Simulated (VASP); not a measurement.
**Ru: single point with PBE**

Crystal: Ru.

```xyz
1
Lattice="0.0000 1.8262 1.8262 1.8262 0.0000 1.8262 1.8262 1.8262 0.0000" Properties=species:S:1:pos:R:3 pbc="T T T"
Ru    0.0000    0.0000    0.0000
```

This isn't the form of Ru at room conditions, which is hcp.

```
Program                : VASP 6.6.1
Task                   : single point
Functional             : PBE
Potentials or basis    : VASP PAW PBE potentials, release 64 (Ru_pv)
Cutoff                 : 520 eV
k mesh                 : 23 × 23 × 23
Occupations            : fermi-dirac, width 0.05 eV
Spin                   : collinear spin, ferromagnetic start
Starting moments       : [1.0] μB
Dipole correction      : no
Further INCAR settings : ALGO = Normal; EDIFF = 1e-07; NBANDS = 17
```

| Item | Value |
| --- | --- |
| Pressure | 53.1 GPa |
| Band gap on the k mesh | zero (filled and empty bands overlap) |
| Net moment | 0.00 μB per cell |
| Valence electrons inside the program's atomic spheres | Ru 12.93 |

Levels at points of the mesh, in eV from the Fermi level:
Spin up:
```tsv
k point	band 5	band 6	band 7	band 8	band 9	band 10
(0.00, 0.00, 0.00)	-3.05	-3.05	-3.05	-0.15	-0.15	10.42
```
Spin down:
```
           k point  band 5  band 6  band 7  band 8  band 9  band 10
(0.00, 0.00, 0.00)   -3.05   -3.05   -3.05   -0.15   -0.15    10.42
```

Run time: 62 s on 1 thread of Intel(R) Xeon(R) 6975P-C (Granite Rapids), with other jobs on the host, peak memory 0.22 GiB.

Caveat: the cell stands under pressure.
